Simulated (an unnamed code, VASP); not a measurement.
One calculation of HfO2, two programs

```xyz
3
Lattice="0.0000 2.5924 2.5292 2.5924 0.0000 2.5292 2.5924 2.5924 0.0000" Properties=species:S:1:pos:R:3 pbc="T T T"
Hf    0.0000    0.0000    0.0000
O     1.2962    1.2962    1.2646
O     3.8886    3.8886    3.7937
```

Change from the starting cell: strain +0.025 along x and y, +0.000 along z, atoms carried along.

Alike in both runs: task single point; functional r2SCAN; k mesh 8 × 8 × 8; occupations gaussian, width 0.05 eV; no spin polarisation.

|  | VASP | unnamed code |
| --- | --- | --- |
| version | VASP 6.6.1 | unnamed code |
| potentials or method | VASP PAW PBE potentials, release 64 (Hf_pv, O) | scalar-relativistic, plane waves, PAW |
| plane-wave cutoff (eV) | 520 | 500 |
| valence electrons in the cell | 22 | 38 |

|  | VASP | unnamed code | unnamed code less VASP |
| --- | --- | --- | --- |
| gap on the k mesh at the Fermi level (eV) | 3.97 | 3.97 | +0.003 |
| least direct gap on the mesh (eV) | 3.97 | 3.98 | +0.002 |
| pressure (GPa) | -15.4 | -12.0 | +3.42 |
| traceless stress, the component that is largest in VASP (GPa) | 7.70 | 7.59 | -0.117 |

VASP's potentials were made for PBE, not for r2SCAN. VASP's potentials hold 22 valence electrons a cell and the unnamed code's 38, so a difference there can come from the potentials and not from the codes.

Spin-orbit coupling is off throughout.

Run times:

- unnamed code: 3 s of wall time on 2 threads of a virtual AMD Turin (Zen 5), started by `dft run input.yaml --threads 2 --pin off --max-ram 5120MiB --backend cpu --events-out ev --progress --plain --runs-dir out`.

Each run was timed once on a host shared with other jobs, which can slow it. A run may also have computed things that aren't shown. The unnamed code was a development build. These times show the scale of the cost.
